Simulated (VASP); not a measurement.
Input of a VASP 6.6.1 run:

Contents of INCAR:

```
ALGO = Normal
EDIFF = 1E-7
EDIFFG = -0.08
ENCUT = 600
GGA = PE
GGA_COMPAT = F
IBRION = 2
ISIF = 3
ISMEAR = 0
LASPH = T
LCHARG = F
LREAL = F
LWAVE = F
NELM = 120
NELMIN = 4
NSW = 36
PREC = Accurate
SIGMA = 0.2
```

Contents of KPOINTS:

```
k-points
0
Gamma
  7 7 4
```

File POSCAR:

```
Be2S
1.0
    2.6105237100      0.0000000000      0.0000000000
    0.0000000000      2.6105237100      0.0000000000
    0.0000000000      0.0000000000      5.4671639000
Be S
2 1
Direct
    0.5000000000      0.5000000000      0.8660027400
    0.0000000000      0.0000000000      0.1107487700
    0.0000000000      0.0000000000      0.7186239200
```

Potentials or basis: VASP PAW PBE potentials, release 64 (Be, S).

The run is started by

```sh
$ cat potpaw_PBE.64/Be/POTCAR potpaw_PBE.64/S/POTCAR > POTCAR
$ mpirun -np 1 vasp_std > vasp.out
```

Question: What does it give for the relaxed volume?

Answer: 12.48 Å³/atom.

Question: What does it give for the band gap on the k mesh?

Answer: Zero (bands 5 and 6 overlap by 1.73 eV).

Final structure:
```yaml
crystal:
  lattice:
    - [2.97863, 0.00000, 0.00000]
    - [0.00000, 2.97863, 0.00000]
    - [0.00000, 0.00000, 4.22031]
  atoms:
    - { symbol: Be, position: [0.50000, 0.50000, 0.85472] }
    - { symbol: Be, position: [0.00000, 0.00000, 0.17044] }
    - { symbol: S, position: [0.00000, 0.00000, 0.67021] }
```

Caveat: a cell axis changed by over 15 % at a fixed basis, so the end point is rough.

Timing: the PBE cell relaxation behind this (3 atoms in its input) took 3.3 min (wall time) on one MPI rank of Intel Xeon (Emerald Rapids). The host was shared, so the time is rough.
